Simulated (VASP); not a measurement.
## CaGaSiH: single point with LDA

CaGaSiH:

```
CELL_PARAMETERS angstrom
4.09110 0.00000 0.00000
-2.04555 3.54300 0.00000
0.00000 0.00000 4.76280
ATOMIC_POSITIONS crystal
Ca 0.33333 0.66667 0.00000
Ga 0.00000 0.00000 0.55680
Si 0.66667 0.33333 0.43370
H 0.00000 0.00000 0.92500
```

```json
{
 "Program": "VASP 6.6.1",
 "Task": "single point",
 "Functional": "LDA",
 "Potentials or basis": "VASP PAW LDA potentials, release 64 (Ca_sv, Ga_d, Si, H)",
 "Cutoff": "500 eV",
 "k mesh": "6 × 6 × 4",
 "Occupations": "gaussian, width 0.01 eV",
 "Spin": "no spin polarisation"
}
```

```
Pressure               : -4.3 GPa
Largest force          : 0.041 eV/Å
Band gap on the k mesh : 0.11 eV (least direct gap 1.25 eV)
```

Forces on the atoms (eV/Å):
```
Ca   0.000  0.000 -0.039
Ga   0.000  0.000  0.012
Si   0.000  0.000  0.041
H    0.000  0.000 -0.014
```

Stress tensor (GPa, compression positive):
```
-4.49  0.00  0.00
 0.00 -4.49  0.00
 0.00  0.00 -4.04
```

Levels at points of the mesh, in eV from the valence-band top:
```
           k point  band 11  band 12  band 13  band 14  band 15  band 16  band 17  band 18
(0.00, 0.00, 0.00)    -4.77    -2.35    -0.91    -0.91     0.91     2.78     2.78     3.27
(0.50, 0.00, 0.00)    -7.32    -3.51    -2.08    -1.14     0.11     1.25     2.22     2.40
(0.00, 0.00, 0.50)    -6.90    -0.35    -0.35     0.00     1.25     1.25     1.25     2.17
(0.50, 0.00, 0.50)    -6.80    -5.03    -2.29    -2.29     1.01     2.37     3.43     4.06
```

It took 36 s on 1 thread of Intel Xeon 8481C, with other jobs on the host, peak memory 0.18 GiB.

Caveat: the cell stands under tension. A k mesh can miss the band edges.
